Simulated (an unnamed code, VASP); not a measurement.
## Two plane-wave programs on SbS2

```
Sb S
1.0
     5.02684   -2.54814    0.00000
     5.02684    2.54814    0.00000
     0.00000    0.00000    5.13693
Sb S
2 4
Direct
  0.72313 0.27687 0.75000
  0.27687 0.72313 0.25000
  0.86652 0.41107 0.25000
  0.58893 0.13348 0.25000
  0.41107 0.86652 0.75000
  0.13348 0.58893 0.75000
```

Alike in both runs: task relaxation of cell and atoms; functional PBE; k mesh 8 × 8 × 8; occupations gaussian, width 0.1 eV; no spin polarisation.

|  | VASP | unnamed code |
| --- | --- | --- |
| version | VASP 6.6.1 | unnamed code |
| potentials or method | VASP PAW PBE potentials, release 64 (Sb, S) | scalar-relativistic, plane waves, PAW |
| plane-wave cutoff (eV) | 600 | 420 |
| valence electrons in the cell | 34 | 54 |

The unnamed code gave:

```
gap on the k mesh at the Fermi level, each at its own relaxed structure (eV)  : none
relaxed volume (Å³/atom)                                                      : 23.45
relaxed length of the cell vector where the two differ most in proportion (Å) : 5.752
```

Problem. Which values does VASP return?

Solution. gap on the k mesh at the Fermi level, each at its own relaxed structure (eV): none; relaxed volume (Å³/atom): 23.15; relaxed length of the cell vector where the two differ most in proportion (Å): 5.719.

A gap of «none» marks a metal or a gap that the smearing closes. VASP's potentials hold 34 valence electrons a cell and the unnamed code's 54, so a difference there can come from the potentials and not from the codes.

Neither program's run includes spin-orbit coupling.

Run times:

|  | VASP | unnamed code |
| --- | --- | --- |
| wall time | not given | 208 s |
| run on | 1 core | 1 thread |
| processor | Intel Xeon 6975P-C (Granite Rapids) | Intel Xeon Platinum 8488C (Sapphire Rapids) |
| launch command | `mpirun -np 1 vasp_std > vasp.out` | `dft run input.yaml --threads 1 --pin off --max-ram 2560MiB --backend cpu --events-out ev --progress --plain --runs-dir out` |

Each run was timed once on a host shared with other jobs, which can slow it. The unnamed code's time covers its whole relaxation, of 10 steps. The unnamed code was a development build. These times show the scale of the cost.
